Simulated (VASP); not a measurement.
# Ba8Zr8HO24 (a cell with a defect) in VASP: single point with PBEsol

Aim: the single point of Ba8Zr8HO24 (a cell with a defect) with PBEsol.

Everything below comes from runs of VASP 6.6.1. Logs are shortened: lines on timing, memory, paths and dates and some standing lists are left out, and cuts for length are marked.

## Step 1: The cell of the first run

The cell holds a defect, 41 atoms: a = 8.362 Å, b = 8.362 Å, c = 8.362 Å, α = 90.00°, β = 90.00°, γ = 90.00°.

## Step 2: Single point, PBEsol

The input, INCAR:

```
PREC = Accurate
ENCUT = 520
EDIFF = 1E-6
ISMEAR = -1
SIGMA = 0.05
LREAL = Auto
LASPH = True
NELM = 120
ALGO = Normal
ISIF = 2
LWAVE = False
LCHARG = True
GGA = PS
LELF = True
LVHAR = True
ISYM = 0
NBANDS = 186
GGA_COMPAT = False
```

The input, KPOINTS:

```
Automatic mesh
0
Gamma
  1 1 1
  0.25 0.25 0.25
```

The input, POSCAR:

```
Ba8Zr8HO24
1.0
    8.3619610000      0.0000000000      0.0000000000
    0.0000000000      8.3619610000      0.0000000000
    0.0000000000      0.0000000000      8.3619610000
Ba Zr O H
8 8 24 1
Direct
    0.9951200000      0.9962770000      0.0004840000
    0.9963370000      0.0008870000      0.5022290000
    0.9922080000      0.5040530000      0.0013160000
    0.9852670000      0.5093270000      0.4992490000
    0.5048660000      0.9963350000      0.0015750000
    0.5033280000      0.0018740000      0.5017760000
    0.5084620000      0.5055200000      0.0014140000
    0.5148930000      0.5092220000      0.5012880000
    0.2502430000      0.2521690000      0.2373650000
    0.2502810000      0.2493260000      0.7656230000
    0.2500780000      0.7495220000      0.2522030000
    0.2501410000      0.7473620000      0.7472230000
    0.7500400000      0.2520420000      0.2504180000
    0.7504600000      0.2517360000      0.7513150000
    0.7503770000      0.7544210000      0.2499340000
    0.7499190000      0.7537050000      0.7508740000
    0.2508520000      0.2982000000      0.0002400000
    0.2508430000      0.2343580000      0.5000830000
    0.2504000000      0.7223070000      0.9986900000
    0.2498680000      0.7893660000      0.4989070000
    0.7506560000      0.2413750000      0.0003400000
    0.7502210000      0.2693810000      0.5000100000
    0.7499040000      0.7692950000      0.9996130000
    0.7504770000      0.7435750000      0.4995330000
    0.0015970000      0.2539400000      0.2501630000
    0.0013590000      0.2484190000      0.7542480000
    0.0004020000      0.7495240000      0.2500320000
    0.0002810000      0.7512240000      0.7506220000
    0.4993450000      0.2496040000      0.2484970000
    0.4993080000      0.2516080000      0.7539140000
    0.5002170000      0.7538580000      0.2504860000
    0.4998750000      0.7478300000      0.7492510000
    0.2484690000      0.0051510000      0.2211340000
    0.2517830000      0.0031170000      0.7736570000
    0.2530670000      0.5006130000      0.2905170000
    0.2483250000      0.4971810000      0.6984270000
    0.7529170000      0.0032040000      0.2621540000
    0.7484150000      0.0025940000      0.7338230000
    0.7484090000      0.5042710000      0.2358710000
    0.7519780000      0.5034490000      0.7603580000
    0.2502770000      0.3525190000      0.5119660000
```

Potentials or basis: VASP PAW PBE potentials, release 64 (Ba_sv, Zr_sv, O, H).

Started as:

```bash
> cat potpaw_PBE.64/Ba_sv/POTCAR potpaw_PBE.64/Zr_sv/POTCAR potpaw_PBE.64/O/POTCAR potpaw_PBE.64/H/POTCAR > POTCAR
> mpirun -np 1 vasp_std > vasp.out
```

OUTCAR:

```text
PREC = Accurate
   ENCUT = 520
   EDIFF = 1E-6
   ISMEAR = -1
   LREAL = Auto
   LASPH = True
   NELM = 120
   ISIF = 2
   GGA = PS
   ISYM = 0

 ion  position               nearest neighbor table
   1  0.995  0.996  0.000-  23 2.79  33 2.81  34 2.86  21 2.89  28 2.93  27 2.93  26 2.95  37 2.98
                            25 3.00  38 3.04  19 3.13  17 3.31  15 3.55  16 3.56  10 3.59   9 3.61
   2  0.996  0.001  0.502-  20 2.76  38 2.84  37 2.86  18 2.89  28 2.95  26 2.95  24 2.98  27 2.98
                            25 2.99  22 3.05  34 3.12  33 3.16  16 3.58  15 3.60  14 3.60  13 3.62
   3  0.992  0.504  0.001-  17 2.76  19 2.83  39 2.83  40 2.85  27 2.92  28 2.94  25 2.95  26 2.97
                            21 2.98  23 3.00  35 3.26  36 3.32  15 3.58  16 3.58  13 3.59  14 3.59
   4  0.985  0.509  0.499-  41 2.58  36 2.76  24 2.77  22 2.81  35 2.84  27 2.90  28 2.92  40 2.93
                            39 2.96  25 2.99  26 3.05  18 3.20  20 3.22  15 3.52  16 3.53  13 3.58
   5  0.505  0.996  0.002-  23 2.79  33 2.82  34 2.85  21 2.90  31 2.91  29 2.96  32 2.96  30 2.97
                            37 3.01  38 3.03  19 3.13  17 3.30  15 3.55  16 3.57  10 3.59   9 3.61
   6  0.503  0.002  0.502-  20 2.77  38 2.82  18 2.87  37 2.89  31 2.95  29 2.96  32 2.97  30 2.97
                            24 2.99  22 3.04  34 3.10  33 3.17  16 3.59  15 3.60  14 3.60  13 3.61
   7  0.508  0.506  0.001-  17 2.77  39 2.81  19 2.82  40 2.87  32 2.93  31 2.94  30 2.97  29 2.98
                            23 2.99  21 3.00  35 3.23  36 3.34  15 3.57  16 3.57  13 3.59  14 3.60
   8  0.515  0.509  0.501-  41 2.57  36 2.77  24 2.78  22 2.81  35 2.81  32 2.88  31 2.93  40 2.94
                            39 2.96  30 3.02  29 3.03  18 3.19  20 3.22  16 3.52  15 3.54  14 3.59
   9  0.250  0.252  0.237-  17 2.02  33 2.07  25 2.08  29 2.09  35 2.12  18 2.20   3 3.60   5 3.61
                             7 3.61   1 3.61   6 3.71   2 3.72   4 3.79   8 3.79
  10  0.250  0.249  0.766-  17 2.00  34 2.06  26 2.08  30 2.08  36 2.15  18 2.22  41 2.29   1 3.59
                             5 3.59   3 3.62   7 3.62   6 3.69   2 3.70   8 3.81   4 3.82
  11  0.250  0.750  0.252-  27 2.09  20 2.09  31 2.09  35 2.11  19 2.13  33 2.15   5 3.63   4 3.63
                             7 3.64   1 3.64   3 3.64   8 3.64   2 3.65   6 3.65
  12  0.250  0.747  0.747-  32 2.09  28 2.09  20 2.11  19 2.11  36 2.13  34 2.15   8 3.62   4 3.63
                             2 3.63   6 3.64   7 3.64   3 3.65   1 3.66   5 3.66
  13  0.750  0.252  0.250-  37 2.08  22 2.09  21 2.09  29 2.10  25 2.10  39 2.11   4 3.58   3 3.59
                             8 3.59   7 3.59   6 3.61   2 3.62   5 3.62   1 3.63
  14  0.750  0.252  0.751-  21 2.08  38 2.09  26 2.10  30 2.10  40 2.11  22 2.11   8 3.59   3 3.59
                             4 3.60   2 3.60   7 3.60   6 3.60   1 3.62   5 3.63
  15  0.750  0.754  0.250-  37 2.08  24 2.09  27 2.09  31 2.09  39 2.10  23 2.10   4 3.52   8 3.54
                             5 3.55   1 3.55   7 3.57   3 3.58   2 3.60   6 3.60
  16  0.750  0.754  0.751-  23 2.08  38 2.09  32 2.09  28 2.09  40 2.09  24 2.10   8 3.52   4 3.53
                             1 3.56   5 3.57   7 3.57   2 3.58   3 3.58   6 3.59
  17  0.251  0.298  0.000-  10 2.00   9 2.02   3 2.76   7 2.77   5 3.30   1 3.31
  18  0.251  0.234  0.500-  41 0.99   9 2.20  10 2.22   6 2.87   2 2.89   8 3.19   4 3.20
  19  0.250  0.722  0.999-  12 2.11  11 2.13   7 2.82   3 2.83   5 3.13   1 3.13
  20  0.250  0.789  0.499-  11 2.09  12 2.11   2 2.76   6 2.77   4 3.22   8 3.22
  21  0.751  0.241  0.000-  14 2.08  13 2.09   1 2.89   5 2.90   3 2.98   7 3.00
  22  0.750  0.269  0.500-  13 2.09  14 2.11   4 2.81   8 2.81   6 3.04   2 3.05
  23  0.750  0.769  1.000-  16 2.08  15 2.10   5 2.79   1 2.79   7 2.99   3 3.00
  24  0.750  0.744  0.500-  15 2.09  16 2.10   4 2.77   8 2.78   2 2.98   6 2.99
[... 14 lines left out ...]
  39  0.748  0.504  0.236-  15 2.10  13 2.11   7 2.81   3 2.83   8 2.96   4 2.96
  40  0.752  0.503  0.760-  16 2.09  14 2.11   3 2.85   7 2.87   4 2.93   8 2.94
  41  0.250  0.353  0.512-  18 0.99  10 2.29   8 2.57   4 2.58

IMPORTANT INFORMATION: All symmetrisations will be switched off!
NOSYMM: (Re-)initialisation of all symmetry stuff for point group C_1.

----------------------------------------------------------------------------------------

                                     Primitive cell

  volume of cell :     584.6883

  direct lattice vectors                    reciprocal lattice vectors
     8.361961000  0.000000000  0.000000000     0.119589173  0.000000000  0.000000000
     0.000000000  8.361961000  0.000000000     0.000000000  0.119589173  0.000000000
     0.000000000  0.000000000  8.361961000     0.000000000  0.000000000  0.119589173

  length of vectors
     8.361961000  8.361961000  8.361961000     0.119589173  0.119589173  0.119589173

  position of ions in fractional coordinates (direct lattice)
     0.995120000  0.996277000  0.000484000
     0.996337000  0.000887000  0.502229000
     0.992208000  0.504053000  0.001316000
     0.985267000  0.509327000  0.499249000
     0.504866000  0.996335000  0.001575000
     0.503328000  0.001874000  0.501776000
[... 33 lines left out ...]
     0.751978000  0.503449000  0.760358000
     0.250277000  0.352519000  0.511966000

  ion indices of the primitive-cell ions
   primitive index   ion index
                 1           1
                 2           2
                 3           3
                 4           4
                 5           5
[... 57 lines left out ...]

 Subroutine IBZKPT returns following result:
 ===========================================

 Found      4 irreducible k-points:

 Following reciprocal coordinates:
            Coordinates               Weight
  0.250000  0.250000  0.250000      2.000000
 -0.250000  0.250000  0.250000      2.000000
 -0.250000 -0.250000  0.250000      2.000000
  0.250000 -0.250000  0.250000      2.000000
   k-points           NKPTS =      4   k-points in BZ     NKDIM =      4   number of bands    NBANDS=    186
   number of dos      NEDOS =    301   number of ions     NIONS =     41
   total plane-waves  NPLWV = 262144
   dimension x,y,z NGX =    64 NGY =   64 NGZ =   64
   dimension x,y,z NGXF=   128 NGYF=  128 NGZF=  128
   ions per type =               8   8  24   1
   NGX,Y,Z   is equivalent  to a cutoff of  12.72, 12.72, 12.72 a.u.
   NGXF,Y,Z  is equivalent  to a cutoff of  25.45, 25.45, 25.45 a.u.
 SYSTEM =  unknown system
   PREC   = accura    normal or accurate (medium, high low for compatibility)
   ISTART =      0    job   : 0-new  1-cont  2-samecut
   ICHARG =      2    charge: 1-file 2-atom 10-const
   ISPIN  =      1    spin polarized calculation?
   LNONCOLLINEAR =      F non collinear calculations
   LSORBIT =      F    spin-orbit coupling
   LASPH  =      T    aspherical Exc in radial PAW
   ENCUT  =  520.0 eV  38.22 Ry    6.18 a.u.  15.55 15.55 15.55*2*pi/ulx,y,z
   NELM   =    120;   NELMIN=  2; NELMDL= -5     # of ELM steps
   EDIFF  = 0.1E-05   stopping-criterion for ELM
   LREAL  =      T    real-space projection
   EDIFFG = 0.1E-04   stopping-criterion for IOM
   NSW    =      0    number of steps for IOM
   IBRION =     -1    ionic relax: 0-MD 1-quasi-New 2-CG
   NFREE  =      0    steps in history (QN), initial steepest desc. (CG)
   ISIF   =      2    stress and relaxation
   ISYM   =      0    0-nonsym 1-usesym 2-fastsym
   POTIM  = 0.5000    time-step for ionic-motion
   TEBEG  =    0.0;   TEEND  =   0.0 temperature during run
   PSTRESS=    0.0 pullay stress
   NELECT =     321.0000    total number of electrons
   NUPDOWN=      -1.0000    fix difference up-down
   EMIN   =  10.00;   EMAX   =-10.00  energy-range for DOS
   EFERMI =   0.00;   METHOD = LEGACY
   ISMEAR =    -1;   SIGMA  =   0.05  broadening in eV -4-tet -1-fermi 0-gaus
   EFERMI_NEDOS =   21; number of points for ismear=-14 and -15
   IALGO  =     38    algorithm
   IMIX   =      4    mixing-type and parameters
     AMIX     =   0.40;   BMIX     =  1.00
     AMIX_MAG =   1.60;   BMIX_MAG =  1.00
  volume/ion in A,a.u.               =      14.26        96.24
  Fermi-wavevector in a.u.,A,eV,Ry     =   1.340505  2.533187 24.449031  1.796953
  Thomas-Fermi vector in A             =   2.468812
   LORBIT       =      0    0 simple, 1 ext, 2 COOP (PROOUT), +10 PAW based schemes
   GGA     = PS    functional components
   LHFCALC =     F    Hartree Fock is set to
   AEXX    =    0.0000 exact exchange contribution
   IVDW    =     0    specifies the selected vdW correction
   LEPSILON=     F    determine dielectric tensor
   LRPA    =     F    only Hartree local field effects (RPA)
 non-spin polarized calculation
  energy-cutoff  :      520.00
  volume of cell :      584.69
 maximum number of plane-waves:     15747
 NGX is ok and might be reduce to    64
   NGX = 31   NGY = 31   NGZ = 31

 number of electron     321.0000012 magnetization

 Free energy of the ion-electron system (eV)
  ---------------------------------------------------
  ext. energy  EPLUGINS =         0.00000000
  ---------------------------------------------------
  free energy    TOTEN  =      -349.93173951 eV

  energy without entropy =     -349.80746359  energy(sigma->0) =     -349.86960155

 E-fermi :   7.4833     XC(G=0): -11.0803

 val. band max:        3.4989898144   @ k =   0.2500  -0.2500   0.2500
 cond. band min:       7.5106358369   @ k =   0.2500   0.2500   0.2500
 fundamental gap:      4.0116460226
 Fermi energy:         7.4832793052

 k-point     1 :       0.2500    0.2500    0.2500
  band No.  band energies     occupation
      1     -43.1675      2.00000
      2     -43.1463      2.00000
      3     -43.0781      2.00000
      4     -43.0420      2.00000
      5     -42.9241      2.00000
      6     -42.9214      2.00000
[... 689 lines left out ...]
    171       8.9743      0.00000
    172       8.9984      0.00000
 [bands above 172 left out]

------------------------ aborting loop because EDIFF is reached ----------------------------------------

  FORCE on cell =-STRESS in cart. coord.  units (eV):
  Direction    XX          YY          ZZ          XY          YZ          ZX
  --------------------------------------------------------------------------------------
  -------------------------------------------------------------------------------------
  Total       11.6086106      2.3100821      8.6829244     -0.0231983     -0.3514152      0.0882064
  in kB       31.8102010      6.3301438     23.7931636     -0.0635686     -0.9629567      0.2417055
  external PRESSURE =      20.6445028 kB  Pullay stress =       0.0000000 kB

 VOLUME and BASIS-vectors are now :
 -----------------------------------------------------------------------------
  energy-cutoff  :      520.00
  volume of cell :      584.69
      direct lattice vectors                 reciprocal lattice vectors
     8.361961000  0.000000000  0.000000000     0.119589173  0.000000000  0.000000000
     0.000000000  8.361961000  0.000000000     0.000000000  0.119589173  0.000000000
     0.000000000  0.000000000  8.361961000     0.000000000  0.000000000  0.119589173

 POSITION                                       TOTAL-FORCE (eV/Angst)
 -----------------------------------------------------------------------------------
      8.32115      8.33083      0.00405         0.000582      0.021619      0.011359
      8.33133      0.00742      4.19962        -0.001076      0.054310     -0.056013
      8.29680      4.21487      0.01100        -0.032247      0.058283     -0.019472
      8.23876      4.25897      4.17470        -0.004942     -0.010315     -0.023859
      4.22167      8.33131      0.01317         0.006422      0.044245     -0.018418
      4.20881      0.01567      4.19583         0.024649      0.008681     -0.037570
[... 33 lines left out ...]
      6.28801      4.20982      6.35808        -0.017605     -0.028663      0.037362
      2.09281      2.94775      4.28104        -0.006134      0.138630     -0.014361
 -----------------------------------------------------------------------------------
    total drift:                                0.003755      0.018066      0.005342

  FREE ENERGIE OF THE ION-ELECTRON SYSTEM (eV)
  ---------------------------------------------------
  free  energy   TOTEN  =      -349.9317395060 eV

  energy  without entropy=     -349.8074635940  energy(sigma->0) =     -349.86960155
```

Wall time 15 min (1 thread of Oxide Virtual Turin-like, shared host); peak memory 0.72 GiB.

Results:

| Item | Value |
| --- | --- |
| Free energy | -349.9317 eV |
| Pressure | 2.1 GPa |
| Largest force | 0.143 eV/Å |
| Band gap on the k mesh | zero (an odd number of electrons rules out a gap without spin polarisation) |

Forces in eV/Å, atoms in the order of the input:
```
Ba   0.001  0.022  0.011
Ba  -0.001  0.054 -0.056
Ba  -0.032  0.058 -0.019
Ba  -0.005 -0.010 -0.024
Ba   0.006  0.044 -0.018
Ba   0.025  0.009 -0.038
Ba   0.016 -0.004  0.003
Ba   0.022  0.004 -0.079
Zr   0.005  0.050  0.038
Zr   0.026  0.020 -0.063
Zr   0.045  0.031 -0.037
Zr  -0.037  0.039 -0.020
Zr   0.029  0.018 -0.042
Zr  -0.036  0.033 -0.019
Zr  -0.038  0.027 -0.033
Zr   0.042  0.012 -0.026
O   -0.021 -0.110  0.014
O   -0.004 -0.138  0.038
O    0.007  0.017 -0.007
O   -0.005 -0.104  0.057
O    0.005 -0.015  0.006
O   -0.007 -0.065  0.046
O   -0.008 -0.062  0.013
O    0.006  0.008  0.042
O    0.015  0.021 -0.029
O    0.053  0.011 -0.027
O    0.009  0.013 -0.007
O    0.029  0.026 -0.023
O   -0.031 -0.002  0.007
O   -0.051  0.031 -0.023
O   -0.013  0.019 -0.012
O   -0.023  0.015  0.006
O    0.006 -0.035  0.067
O   -0.006 -0.032  0.009
O   -0.036 -0.033 -0.019
O    0.025 -0.038  0.110
O   -0.019 -0.001  0.028
O    0.010 -0.002  0.057
O    0.015 -0.041  0.045
O   -0.018 -0.029  0.037
H   -0.006  0.139 -0.014
```

Levels at points of the mesh, in eV from the Fermi level:
| k point | band 158 | band 159 | band 160 | band 161 | band 162 | band 163 |
| --- | --- | --- | --- | --- | --- | --- |
| (0.25, 0.25, 0.25) | -4.07 | -4.01 | -3.99 | 0.03 | 0.11 | 0.14 |

Caveat: the k points lie up to 0.38 Å⁻¹ apart, too coarse for converged energies and pressures of a metal; the PAW data sets were made with another functional, which shifts forces and pressure a little; spin-orbit coupling is left out, which moves the levels of the heavy elements; an odd number of electrons without spin polarisation forces a metal; a magnetic or distorted state may lie lower.

The gap in the log of VASP goes by the Fermi energy; the results here count the filled bands.